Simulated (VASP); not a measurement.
TiAl, 2 atoms in the cell. The structure is tetragonal, space group P4/mmm (No. 123). Conventional cell: a = 2.810 Å, b = 2.810 Å, c = 4.064 Å, α = 90.00°, β = 90.00°, γ = 90.00°. Within 3.7 Å of Ti (site symmetry 4/mmm) lie 4 Ti at 2.81 Å and 8 Al at 2.84 Å. Al (site symmetry 4/mmm) has 4 Al at 2.81 Å and 8 Ti at 2.84 Å within 3.7 Å. 

| Property | Result |
| --- | --- |
| Program | VASP 6.6.1 |
| Task | single point |
| Functional | PBEsol |
| Potentials or basis | VASP PAW PBE potentials, release 64 (Ti_sv, Al) |
| Cutoff | 520 eV |
| k mesh | 14 × 14 × 10 |
| Occupations | gaussian, width 0.1 eV |
| Spin | no spin polarisation |
| Dipole correction | no |
| Further INCAR settings | ALGO = Normal; EDIFF = 1e-07; NBANDS = 14 |

Potentials or basis: VASP PAW PBE potentials, release 64 (Ti_sv, Al).

Command:

```sh
$ cat potpaw_PBE.64/Ti_sv/POTCAR potpaw_PBE.64/Al/POTCAR > POTCAR
$ mpirun -np 1 vasp_std > vasp.out
```

Hardware: 1 thread of AMD EPYC 9R45 96-Core Processor (Zen 5), with other jobs on the host.

Problem. Estimate the wall time of this run.

Solution. Run time: 39 s on 1 thread of AMD EPYC 9R45 96-Core Processor (Zen 5), with other jobs on the host, peak memory 0.19 GiB. Counts: scf iterations 15, k points 216.
